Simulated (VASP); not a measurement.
A run of VASP 6.6.1 is set up as follows.

Contents of INCAR:

```
SYSTEM = In3OF
PREC     = Accurate       ! precision mode
ENCUT    = 600            ! plane-wave cutoff, eV
EDIFF    = 1E-6           ! SCF threshold, eV
ISMEAR   = 0              ! smearing method
SIGMA    = 0.05           ! smearing width, eV
LREAL    = .FALSE.        ! projectors in reciprocal space
LASPH    = .TRUE.         ! aspherical terms in the spheres
NELM     = 120            ! most SCF steps
ALGO     = Normal         ! electronic algorithm
ISIF     = 2              ! what is computed and relaxed
LWAVE    = .FALSE.        ! write WAVECAR
LCHARG   = .TRUE.         ! write CHGCAR
GGA      = PE             ! functional
LELF     = .TRUE.         ! ELF
LVHAR    = .TRUE.       
NBANDS   = 34             ! bands
GGA_COMPAT= .FALSE.
```

Contents of KPOINTS:

```
Automatic mesh
0
G
  4 4 4
  0 0 0
```

Contents of POSCAR:

```
In3OF
1.0
    4.4000000000      0.0000000000      0.0000000000
    0.0000000000      4.4000000000      0.0000000000
    0.0000000000      0.0000000000      4.4000000000
F O In
1 1 3
Direct
    0.0000000000      0.0000000000      0.0000000000
    0.5000000000      0.5000000000      0.5000000000
    0.5000000000      0.5000000000      0.0000000000
    0.5000000000      0.0000000000      0.5000000000
    0.0000000000      0.5000000000      0.5000000000
```

Potentials or basis: VASP PAW PBE potentials, release 64 (F, O, In_d).

Run with:

```console
$ cat potpaw_PBE.64/F/POTCAR potpaw_PBE.64/O/POTCAR potpaw_PBE.64/In_d/POTCAR > POTCAR
$ mpirun -np 1 vasp_std > vasp.out
```

Task: What does it give for the band gap on the k mesh?

Result: Zero (bands 26 and 27 overlap by 0.09 eV).

Task: What does it give for the pressure?

Result: 25.7 GPa.

Caveat: the cell stands under pressure; spin-orbit coupling is left out, which moves the levels of the heavy elements.

Time and hardware: the PBE single point behind this (5 atoms in its input) took 25 s (wall time) on one MPI rank of Intel Xeon 8481C. The host was shared with other jobs, which can slow a run.
